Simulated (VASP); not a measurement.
# BN (R3m) in VASP: a series of runs

Runs on BN. Level: r2SCAN. Tasks: single point.

All numbers are computed with VASP 6.6.1; they aren't measurements. Logs are shortened: lines on timing, memory, paths and dates and some standing lists are left out, and cuts for length are marked.

### 1 The cell of the first run

Symmetry: R3m, No. 160, trigonal system. The conventional cell has a = 2.564 Å, b = 2.564 Å, c = 6.280 Å, α = 90.00°, β = 90.00°, γ = 120.00°. Within 2.1 Å of B (site symmetry 3m) lie 4 N at 1.55 to 1.62 Å. Within 2.1 Å of N (site symmetry 3m) lie 4 B at 1.55 to 1.62 Å.

### 2 Single point, r2SCAN

Contents of POSCAR:

```
BN
1.0
    0.0000000000      1.8130010000      1.8130010000
    1.8130010000      0.0000000000      1.8130010000
    1.8130010000      1.8130010000      0.0000000000
B N
1 1
Direct
    0.0000000000      0.0000000000      0.0000000000
    0.7738837542      0.7420387486      0.7420387486
```

Contents of INCAR.step1:

```
PREC = Accurate
ENCUT = 1460
ISMEAR = 0
SIGMA = 0.05
LREAL = F
LASPH = T
NELM = 120
NBANDS = 11
GGA = PE
ALGO = Normal
EDIFF = 1E-5
LWAVE = T
LCHARG = F
GGA_COMPAT = F
```

Contents of INCAR.step2:

```
PREC = Accurate
ENCUT = 1460
EDIFF = 1E-6
ISMEAR = 0
SIGMA = 0.05
LREAL = F
LASPH = T
NELM = 120
ALGO = Normal
ISIF = 2
LWAVE = F
LCHARG = F
METAGGA = R2SCAN
LMIXTAU = T
NBANDS = 11
ISTART = 1
GGA_COMPAT = F
```

Contents of KPOINTS:

```
Automatic mesh
0
Gamma
  12 12 12
```

Potentials or basis: VASP PAW PBE potentials, release 64 (B_h, N_h).

Started as:

```sh
cat potpaw_PBE.64/B_h/POTCAR potpaw_PBE.64/N_h/POTCAR > POTCAR
cp INCAR.step1 INCAR
mpirun -np 1 vasp_std > vasp.out
cp INCAR.step2 INCAR
mpirun -np 1 vasp_std > vasp.out
```

OUTCAR:

```text
PREC = Accurate
   ENCUT = 1460
   EDIFF = 1E-6
   ISMEAR = 0
   LREAL = F
   LASPH = T
   NELM = 120
   ISIF = 2
   METAGGA = R2SCAN
   ISTART = 1

 ion  position               nearest neighbor table
   1  0.000  0.000  0.000-
   2  0.774  0.742  0.742-

  LATTYP: Found a face centered cubic cell.
 ALAT       =     3.6260020000

  Lattice vectors:

 A1 = (   0.0000000000,   1.8130010000,   1.8130010000)
 A2 = (   1.8130010000,   0.0000000000,   1.8130010000)
 A3 = (   1.8130010000,   1.8130010000,   0.0000000000)

Analysis of symmetry for initial positions (statically):
=====================================================================
 Subroutine PRICEL returns:
 Original cell was already a primitive cell.

 Routine SETGRP: Setting up the symmetry group for a
 face centered cubic supercell.

 Subroutine GETGRP returns: Found  6 space group operations
 (whereof  6 operations were pure point group operations)
 out of a pool of 48 trial point group operations.

The static configuration has the point symmetry C_3v.

Analysis of symmetry for dynamics (positions and initial velocities):
=====================================================================
 Subroutine PRICEL returns:
 Original cell was already a primitive cell.

 Routine SETGRP: Setting up the symmetry group for a
 face centered cubic supercell.

 Subroutine GETGRP returns: Found  6 space group operations
 (whereof  6 operations were pure point group operations)
 out of a pool of 48 trial point group operations.

The dynamic configuration has the point symmetry C_3v.

 Subroutine INISYM returns: Found  6 space group operations
 (whereof  6 operations are pure point group operations),
 and found     1 'primitive' translations

----------------------------------------------------------------------------------------

                                     Primitive cell

  volume of cell :      11.9186

  direct lattice vectors                    reciprocal lattice vectors
     0.000000000  1.813001000  1.813001000    -0.275785838  0.275785838  0.275785838
     1.813001000  0.000000000  1.813001000     0.275785838 -0.275785838  0.275785838
     1.813001000  1.813001000  0.000000000     0.275785838  0.275785838 -0.275785838

  length of vectors
     2.563970603  2.563970603  2.563970603     0.477675083  0.477675083  0.477675083

  position of ions in fractional coordinates (direct lattice)
[... 85 lines left out ...]
   ISIF   =      2    stress and relaxation
   ISYM   =      2    0-nonsym 1-usesym 2-fastsym
   POTIM  = 0.5000    time-step for ionic-motion
   TEBEG  =    0.0;   TEEND  =   0.0 temperature during run
   PSTRESS=    0.0 pullay stress
   NELECT =       8.0000    total number of electrons
   NUPDOWN=      -1.0000    fix difference up-down
   EMIN   =  10.00;   EMAX   =-10.00  energy-range for DOS
   EFERMI =   0.00;   METHOD = LEGACY
   ISMEAR =     0;   SIGMA  =   0.05  broadening in eV -4-tet -1-fermi 0-gaus
   EFERMI_NEDOS =   21; number of points for ismear=-14 and -15
   IALGO  =     38    algorithm
   IMIX   =      4    mixing-type and parameters
     AMIX     =   0.40;   BMIX     =  1.00
     AMIX_MAG =   1.60;   BMIX_MAG =  1.00
  volume/ion in A,a.u.               =       5.96        40.22
  Fermi-wavevector in a.u.,A,eV,Ry     =   1.433387  2.708709 27.954506  2.054598
  Thomas-Fermi vector in A             =   2.552911
   LORBIT       =      0    0 simple, 1 ext, 2 COOP (PROOUT), +10 PAW based schemes
   METAGGA = R2SCAN    functional components
   LHFCALC =     F    Hartree Fock is set to
   AEXX    =    0.0000 exact exchange contribution
   IVDW    =     0    specifies the selected vdW correction
   LEPSILON=     F    determine dielectric tensor
   LRPA    =     F    only Hartree local field effects (RPA)
 non-spin polarized calculation
 Gauss-broadening in eV      SIGMA  =   0.05
  energy-cutoff  :     1460.00
  volume of cell :       11.92
 maximum number of plane-waves:      1540
   NGX = 15   NGY = 15   NGZ = 15

 number of electron       8.0000000 magnetization

 Free energy of the ion-electron system (eV)
  ---------------------------------------------------
  ext. energy  EPLUGINS =         0.00000000
  ---------------------------------------------------
  free energy    TOTEN  =       -19.17382559 eV

  energy without entropy =      -19.17382559  energy(sigma->0) =      -19.17382559

 E-fermi :   9.5366     XC(G=0): -13.7071

 val. band max:        9.2932381309   @ k =   0.0000   0.0000   0.0000
 cond. band min:      13.7574098545   @ k =   0.5000   0.5000   0.0000
 fundamental gap:      4.4641717236
 Fermi energy:         9.5365645852

 k-point     1 :       0.0000    0.0000    0.0000
  band No.  band energies     occupation
      1     -12.3831      2.00000
      2       8.5301      2.00000
      3       8.5301      2.00000
      4       9.2932      2.00000
      5      17.9425      0.00000
      6      18.5063      0.00000
      7      18.5063      0.00000
      8      19.7095      0.00000
      9      34.7294      0.00000
     10      37.3874      0.00000
     11      37.3874      0.00000
[... 309 lines left out ...]
 k-point    24 :       0.4167    0.0833    0.0000
  band No.  band energies     occupation
      1      -8.9021      2.00000
      2      -0.4603      2.00000
      3       6.3838      2.00000
      4       6.5031      2.00000
      5      19.1289      0.00000
      6      20.3030      0.00000
      7      20.8347      0.00000
      8      24.3571      0.00000
      9      32.4136      0.00000
     10      35.5159      0.00000
     11      37.4620      0.00000

 [... further k-points ...]

------------------------ aborting loop because EDIFF is reached ----------------------------------------

  FORCE on cell =-STRESS in cart. coord.  units (eV):
  Direction    XX          YY          ZZ          XY          YZ          ZX
  --------------------------------------------------------------------------------------
  -------------------------------------------------------------------------------------
  Total       -0.3669739     -0.3669739     -0.3669739     -0.0335378      0.0335378     -0.0335378
  in kB      -49.3311969    -49.3311969    -49.3311969     -4.5083892      4.5083892     -4.5083892
  external PRESSURE =     -49.3311969 kB  Pullay stress =       0.0000000 kB

 VOLUME and BASIS-vectors are now :
 -----------------------------------------------------------------------------
  energy-cutoff  :     1460.00
  volume of cell :       11.92
      direct lattice vectors                 reciprocal lattice vectors
     0.000000000  1.813001000  1.813001000    -0.275785838  0.275785838  0.275785838
     1.813001000  0.000000000  1.813001000     0.275785838 -0.275785838  0.275785838
     1.813001000  1.813001000  0.000000000     0.275785838  0.275785838 -0.275785838

 POSITION                                       TOTAL-FORCE (eV/Angst)
 -----------------------------------------------------------------------------------
      0.00000      0.00000      0.00000        -0.605722      0.605722      0.605722
      2.69063      2.74837      2.74837         0.605722     -0.605722     -0.605722
 -----------------------------------------------------------------------------------
    total drift:                                0.001384     -0.001384     -0.001384

  FREE ENERGIE OF THE ION-ELECTRON SYSTEM (eV)
  ---------------------------------------------------
  free  energy   TOTEN  =       -19.1738255903 eV

  energy  without entropy=      -19.1738255903  energy(sigma->0) =      -19.17382559
```

OSZICAR.step1:

```text
N       E                     dE             d eps       ncg     rms          rms(c)
DAV:   1     0.307377032043E+02    0.30738E+02   -0.84314E+03  4158   0.161E+03
DAV:   2    -0.163594902159E+02   -0.47097E+02   -0.44422E+02  5591   0.218E+02
DAV:   3    -0.183676383800E+02   -0.20081E+01   -0.20017E+01  5060   0.392E+01
DAV:   4    -0.183748553156E+02   -0.72169E-02   -0.72163E-02  4547   0.274E+00
DAV:   5    -0.183748837620E+02   -0.28446E-04   -0.28446E-04  4836   0.176E-01    0.599E+00
DAV:   6    -0.175167357651E+02    0.85815E+00   -0.29712E+00  4266   0.956E+00    0.232E+00
DAV:   7    -0.174563399050E+02    0.60396E-01   -0.12336E-01  4760   0.291E+00    0.122E+00
DAV:   8    -0.174440405024E+02    0.12299E-01   -0.37976E-02  4720   0.140E+00    0.144E-01
DAV:   9    -0.174443093705E+02   -0.26887E-03   -0.24205E-03  4448   0.331E-01    0.712E-02
DAV:  10    -0.174443634025E+02   -0.54032E-04   -0.23600E-04  4728   0.132E-01    0.125E-02
DAV:  11    -0.174443697646E+02   -0.63622E-05   -0.20938E-05  4618   0.416E-02
   1 F= -.17444370E+02 E0= -.17444370E+02  d E =-.248475E-18
```

It took 4.5 min on 1 thread of AMD EPYC 7R43 (Zen 3), shared host; peak memory 0.23 GiB.

What came out:

* Free energy: -19.1738 eV
* Pressure: -4.9 GPa
* Largest force: 1.049 eV/Å
* Band gap on the k mesh: 4.46 eV (least direct gap 8.65 eV)

Forces in eV/Å, atoms in the order of the input:
```
B   -0.606  0.606  0.606
N    0.606 -0.606 -0.606
```

Stress tensor (GPa, compression positive):
```
-4.93 -0.45 -0.45
-0.45 -4.93  0.45
-0.45  0.45 -4.93
```

Levels at points of the mesh, in eV from the valence-band top:
```
           k point  band 1  band 2  band 3  band 4  band 5  band 6  band 7  band 8
(0.00, 0.00, 0.00)  -21.68   -0.76   -0.76    0.00    8.65    9.21    9.21   10.42
(0.50, 0.00, 0.00)  -17.42  -11.33   -2.60   -2.60   10.16   10.76   10.76   15.50
(0.00, 0.50, 0.00)  -17.43  -11.54   -2.82   -2.08    9.87   10.63   11.68   15.90
(0.50, 0.50, 0.00)  -16.03   -9.76   -5.67   -5.39    4.46    9.22   18.50   18.89
```

Caveat: the cell differs from its parent crystal (all N atoms moved -0.050 Å, as atom 2 towards its neighbour atom 1 (B) at 1.570 Å); the cell stands under tension; the PAW data sets were made with another functional, which shifts forces and pressure a little. A k mesh can miss the band edges.

### 3 Single point, r2SCAN

Changes to POSCAR since step 2:

```diff
@@ -9,2 +9,2 @@
     0.0000000000      0.0000000000      0.0000000000
-    0.7738837542      0.7420387486      0.7420387486
+    0.7022324917      0.7659225028      0.7659225028
```

Contents of INCAR.step1:

```
SYSTEM = BN
ALGO     = Normal         ! electronic algorithm
EDIFF    = 1E-5           ! SCF threshold, eV
ENCUT    = 1460           ! plane-wave cutoff, eV
GGA      = PE             ! functional
GGA_COMPAT= .False.      
ISMEAR   = 0              ! smearing method
LASPH    = .True.         ! aspherical terms in the spheres
LCHARG   = .False.        ! write CHGCAR
LREAL    = .False.        ! projectors in reciprocal space
LWAVE    = .True.         ! write WAVECAR
NBANDS   = 11             ! bands
NELM     = 120            ! most SCF steps
PREC     = Accurate       ! precision mode
SIGMA    = 0.05           ! smearing width, eV
```

Contents of INCAR.step2:

```
SYSTEM = BN
ALGO     = Normal         ! electronic algorithm
EDIFF    = 1E-6           ! SCF threshold, eV
ENCUT    = 1460           ! plane-wave cutoff, eV
GGA_COMPAT= .False.      
ISIF     = 2              ! what is computed and relaxed
ISMEAR   = 0              ! smearing method
ISTART   = 1            
LASPH    = .True.         ! aspherical terms in the spheres
LCHARG   = .False.        ! write CHGCAR
LMIXTAU  = .True.       
LREAL    = .False.        ! projectors in reciprocal space
LWAVE    = .False.        ! write WAVECAR
METAGGA  = R2SCAN         ! meta-GGA
NBANDS   = 11             ! bands
NELM     = 120            ! most SCF steps
PREC     = Accurate       ! precision mode
SIGMA    = 0.05           ! smearing width, eV
```

Contents of KPOINTS:

```
k-points
0
Gamma
  12 12 12
  0 0 0
```

Potentials or basis: VASP PAW PBE potentials, release 64 (B_h, N_h).

Started as:

```sh
cat potpaw_PBE.64/B_h/POTCAR potpaw_PBE.64/N_h/POTCAR > POTCAR
cp INCAR.step1 INCAR
mpirun -np 1 vasp_std > vasp.out
cp INCAR.step2 INCAR
mpirun -np 1 vasp_std > vasp.out
```

Run time: 94 s. Hardware: 1 thread of Intel Xeon 6975P-C (Granite Rapids), shared host; peak memory 0.26 GiB.

It converged, with:

```
Free energy            : -19.0644 eV
Pressure               : -2.2 GPa
Largest force          : 2.925 eV/Å
Band gap on the k mesh : 4.38 eV (least direct gap 8.58 eV)
```

Forces in eV/Å, atoms in the order of the input:
```
B    1.689 -1.689 -1.689
N   -1.689  1.689  1.689
```

Stress tensor (GPa, compression positive):
```
-2.19 -2.42 -2.42
-2.42 -2.19  2.42
-2.42  2.42 -2.19
```

Levels at points of the mesh, in eV from the valence-band top:
| k point | band 1 | band 2 | band 3 | band 4 | band 5 | band 6 | band 7 | band 8 |
| --- | --- | --- | --- | --- | --- | --- | --- | --- |
| (0.00, 0.00, 0.00) | -21.70 | -1.67 | 0.00 | 0.00 | 8.58 | 8.58 | 9.76 | 10.66 |
| (0.50, 0.00, 0.00) | -17.51 | -11.80 | -2.33 | -2.33 | 10.21 | 11.30 | 11.30 | 16.26 |
| (0.00, 0.50, 0.00) | -17.46 | -11.40 | -3.30 | -1.81 | 9.49 | 9.81 | 12.49 | 15.56 |
| (0.50, 0.50, 0.00) | -16.08 | -9.80 | -5.73 | -5.31 | 4.38 | 9.10 | 18.18 | 19.48 |

Caveat: the cell differs from its parent crystal (all N atoms moved +0.100 Å, as atom 2 towards its neighbour atom 1 (B) at 1.570 Å); the PAW data sets were made with another functional, which shifts forces and pressure a little. A k mesh can miss the band edges.

[end of part 1 of 2]
